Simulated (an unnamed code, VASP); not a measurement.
# One calculation of Cu, two programs

File INCAR:

```
  ALGO = Normal
  EDIFF = 1E-6
  ENCUT = 520
  ISIF = 2
  ISMEAR = 0
  LASPH = True
  LCHARG = False
  LREAL = False
  LWAVE = False
  NBANDS = 18
  NELM = 80
  PREC = Accurate
  SIGMA = 0.1
```

File KPOINTS:

```
k-points
0
Gamma
  12 12 11
```

File POSCAR:

```
Cu
1.0
    1.2184640000     -3.9763780000      0.0000000000
    1.2184640000      3.9763780000      0.0000000000
    0.0000000000      0.0000000000      2.4754960000
Cu
2
Direct
    0.1338670000      0.8661330000      0.2500000000
    0.8661330000      0.1338670000      0.7500000000
```

Input for the unnamed code:

```yaml
crystal:
  lattice:
    - [1.218464, -3.976378, 0.0]
    - [1.218464, 3.976378, 0.0]
    - [0.0, 0.0, 2.475496]
  atoms:
    - { symbol: Cu, position: [0.133867, 0.866133, 0.25] }
    - { symbol: Cu, position: [0.866133, 0.133867, 0.75] }
kpoints:
  mp_grid:
    grid: [12, 12, 11]
hamiltonian:
  xc: lda
scf:
  occupations:
    method: gaussian
    width: 0.1
output:
  forces: true
  stress: true
```

Alike in both runs: task single point; functional LDA; k mesh 12 × 12 × 11; occupations gaussian, width 0.1 eV; no spin polarisation.

```csv
,VASP,unnamed code
version,VASP 6.6.1,unnamed code
potentials or method,"VASP PAW LDA potentials, release 64 (Cu), cutoff 520 eV","plane waves, PAW"
valence electrons in the cell,22,38
```

The unnamed code gave:

```
pressure (GPa)                                                : -7.5
traceless stress, the component that is largest in VASP (GPa) : -0.61
rms of the force components (eV/Å)                            : 0.024
```

Problem. Which values does VASP return?

Solution. Pressure (GPa): -6.6; traceless stress, the component that is largest in VASP (GPa): -0.58; rms of the force components (eV/Å): 0.021.

LDA's correlation is that of Perdew and Zunger in VASP and of Perdew and Wang (1992) in the unnamed code. Atom by atom the forces differ by 0.003 eV/Å (rms over components). VASP's potentials hold 22 valence electrons a cell and the unnamed code's 38, so a difference there can come from the potentials and not from the codes.
